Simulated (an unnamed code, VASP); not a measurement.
# One calculation of Hf2WS2, two programs

File INCAR:

```
PREC     = Accurate       # precision mode
ENCUT    = 600            # plane-wave cutoff, eV
EDIFF    = 1E-6           # SCF threshold, eV
ISMEAR   = 0              # smearing method
SIGMA    = 0.1            # smearing width, eV
LREAL    = F              # projectors in reciprocal space
LASPH    = T              # aspherical terms in the spheres
NELM     = 100            # most SCF steps
ALGO     = Normal         # electronic algorithm
ISIF     = 3              # what is computed and relaxed
LWAVE    = F              # write WAVECAR
LCHARG   = F              # write CHGCAR
GGA      = PE             # functional
IBRION   = 2              # ionic algorithm
NSW      = 90             # ionic steps
EDIFFG   = -0.04          # ionic threshold
```

KPOINTS

```
Automatic mesh
0
Gamma
  4 4 4
```

Contents of POSCAR:

```
Hf2WS2
1.0
    4.2298563100      0.0000000000      0.0000000000
    0.0000000000      4.2298563100      0.0000000000
    0.0000000000      0.0000000000      5.6044398400
Hf W S
2 1 2
Direct
    0.0000000000      0.5000000000      0.0000000000
    0.5000000000      0.0000000000      0.0000000000
    0.0000000000      0.0000000000      0.0000000000
    0.5000000000      0.5000000000      0.5000000000
    0.0000000000      0.0000000000      0.5000000000
```

Input for the unnamed code:

```yaml
crystal:
  lattice:
    - [4.22985631, 0.0, 0.0]
    - [0.0, 4.22985631, 0.0]
    - [0.0, 0.0, 5.60443984]
  atoms:
    - { symbol: Hf, position: [0.0, 0.5, 0.0] }
    - { symbol: Hf, position: [0.5, 0.0, 0.0] }
    - { symbol: W, position: [0.0, 0.0, 0.0] }
    - { symbol: S, position: [0.5, 0.5, 0.5] }
    - { symbol: S, position: [0.0, 0.0, 0.5] }
basis:
  ecutwfc: 420
kpoints:
  mp_grid: { grid: [4, 4, 4] }
hamiltonian:
  xc: pbe
scf:
  occupations: { method: gaussian, width: 0.1 }
  lower_state_search: "off"
output:
  forces: true
  stress: true
  eigenvalues: true
relax:
  adjacent_minimum: "off"
  f_tol: 0.04
  max_steps: 70
  cell: { stress_tol: 0.4 }
```

Alike in both runs: task relaxation of cell and atoms; functional PBE; k mesh 4 × 4 × 4; occupations gaussian, width 0.1 eV; no spin polarisation.

|  | VASP | unnamed code |
| --- | --- | --- |
| version | VASP 6.6.1 | unnamed code |
| potentials or method | VASP PAW PBE potentials, release 64 (Hf_pv, W_sv, S), cutoff 600 eV | scalar-relativistic, plane waves, PAW |
| valence electrons in the cell | 46 | 78 |

The unnamed code gave:

| Property | Result |
| --- | --- |
| gap on the k mesh at the Fermi level, each at its own relaxed structure (eV) | none |
| relaxed volume (Å³/atom) | 23.57 |
| relaxed length of the cell vector where the two differ most in proportion (Å) | 5.170 |

Question: Estimate VASP's values.

Answer: gap on the k mesh at the Fermi level, each at its own relaxed structure (eV): none; relaxed volume (Å³/atom): 23.47; relaxed length of the cell vector where the two differ most in proportion (Å): 5.159.

A gap of «none» marks a metal or a gap that the smearing closes. VASP's potentials hold 46 valence electrons a cell and the unnamed code's 78, so a difference there can come from the potentials and not from the codes.

The k mesh is coarse, so the values compare programs but aren't converged. Neither program's run includes spin-orbit coupling. Noted on VASP's run: the volume moved by over 15 %.

Time and hardware:

|  | unnamed code | VASP |
| --- | --- | --- |
| wall time | 67 s | not given |
| run on | 1 thread | 1 core |
| processor | AMD EPYC 7R43 (Zen 3) | Intel Xeon 6975P-C (Granite Rapids) |
| launch command | `dft run input.yaml --threads 1 --pin off --max-ram 2560MiB --backend cpu --events-out ev --progress --plain --runs-dir out` | `mpirun -np 1 vasp_std > vasp.out` |

Each run was timed once on a host shared with other jobs, which can slow it. The unnamed code's time covers its whole relaxation, of 12 steps. The unnamed code was a development build.
